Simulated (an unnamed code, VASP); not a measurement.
# Hg in VASP and in the unnamed code

```
CELL_PARAMETERS angstrom
0.00000 3.55988 3.55988
3.55988 0.00000 3.55988
3.55988 3.55988 0.00000
ATOMIC_POSITIONS crystal
Hg 0.87500 0.87500 0.87500
Hg 0.12500 0.12500 0.12500
```

Alike in both runs: functional PBE; k mesh 11 × 11 × 11; occupations fermi-dirac, width 0.05 eV; no spin polarisation.

The unnamed code relaxed the structure, and its values are those at the end. VASP's run is a single point on that final structure, the one shown.

```csv
,VASP,unnamed code
version,VASP 6.6.1,unnamed code
potentials or method,"VASP PAW PBE potentials, release 64 (Hg), cutoff 520 eV","all-electron LAPW, non-relativistic"
```

```tsv
	VASP	unnamed code	unnamed code less VASP
pressure (GPa)	0.3	0.0	-0.31
```

The unnamed code ran all-electron here, and VASP with PAW potentials.

Spin-orbit coupling is off throughout.

Time and hardware:

|  | VASP | unnamed code |
| --- | --- | --- |
| wall time | not given | 130 s |
| run on | 1 core | 1 thread |
| processor | Intel Xeon Platinum 8488C (Sapphire Rapids) | Arm Neoverse V1 |
| launch command | `mpirun -np 1 vasp_std > vasp.out` | `dft run input.yaml --threads 1 --pin off --max-ram 3072MiB --backend cpu --events-out ev --progress --plain --runs-dir out` |

Each run was timed once on a shared host, so it is rough. The unnamed code's time covers its whole relaxation, of 5 steps. The unnamed code was a development build. These times show the scale of the cost.
